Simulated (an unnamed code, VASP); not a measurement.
Two plane-wave programs on BN

INCAR

```
SYSTEM = BN
PREC = Accurate ; ENCUT = 520
EDIFF = 1E-6 ; ISMEAR = 0
SIGMA = 0.02 ; LREAL = .False.
LASPH = .True. ; NELM = 120
ALGO = Normal ; ISIF = 2
LWAVE = .False. ; LCHARG = .True.
LDIPOL = .True. ; IDIPOL = 3
DIPOL = 0.5 0.5 0.500 ; GGA = PE
LELF = .True. ; LVHAR = .True.
LVACPOTAV = .True. ; NBANDS = 11
GGA_COMPAT = .False. ; NELMDL = -8
```

The input KPOINTS:

```
Automatic mesh
0
Gamma
  12 12 1
  0 0 0
```

POSCAR

```
BN
1.0
    2.4690000000      0.0000000000      0.0000000000
   -1.2345000000      2.1382167219      0.0000000000
    0.0000000000      0.0000000000     28.0000000000
B N
1 1
Direct
    0.3333333333      0.6666666667      0.5051071429
    0.6666666667      0.3333333333      0.4948928571
```

Input for the unnamed code:

```yaml
crystal:
  lattice:
    - [2.469, 0.0, 0.0]
    - [-1.2345, 2.1382167219, 0.0]
    - [0.0, 0.0, 28.0]
  atoms:
    - { symbol: B, position: [0.3333333333, 0.6666666667, 0.5051071429] }
    - { symbol: "N", position: [0.6666666667, 0.3333333333, 0.4948928571] }
  periodic: [true, true, false]
basis:
  ecutwfc: 420
kpoints:
  mp_grid: { grid: [12, 12, 1] }
hamiltonian:
  xc: pbe
scf:
  occupations: { method: gaussian, width: 0.02 }
output:
  forces: true
  stress: true
  eigenvalues: true
  write_density: true
  write_potential: true
  elf: true
  volumetric_format: npy
```

Alike in both runs: task single point; functional PBE; k mesh 12 × 12 × 1; occupations gaussian, width 0.02 eV; no spin polarisation.

```csv
,VASP,unnamed code
version,VASP 6.6.1,unnamed code
potentials or method,"VASP PAW PBE potentials, release 64 (B, N)","scalar-relativistic, plane waves, PAW"
plane-wave cutoff (eV),520,420
valence electrons in the cell,8,8
```

```csv
,VASP,unnamed code,unnamed code less VASP
gap on the k mesh at the Fermi level (eV),3.58,3.59,+0.009
least direct gap on the mesh (eV),4.22,4.22,+0.001
rms of the force components (eV/Å),2.360,2.356,-0.0038
```

Atom by atom the forces differ by 0.004 eV/Å (rms over components). The unnamed code's warnings: xc potential rough in thin density.

Time and hardware:

- unnamed code: 2.1 s of wall time on 1 thread of an AMD EPYC 9R45 (Zen 5), started by `dft run input.yaml --threads 1 --pin off --max-ram 3072MiB --backend cpu --events-out ev --progress --plain --runs-dir out`.

Each time is that of a single run on a host shared with other jobs, which can slow it. A time includes anything else that the run computed. The unnamed code was a development build.
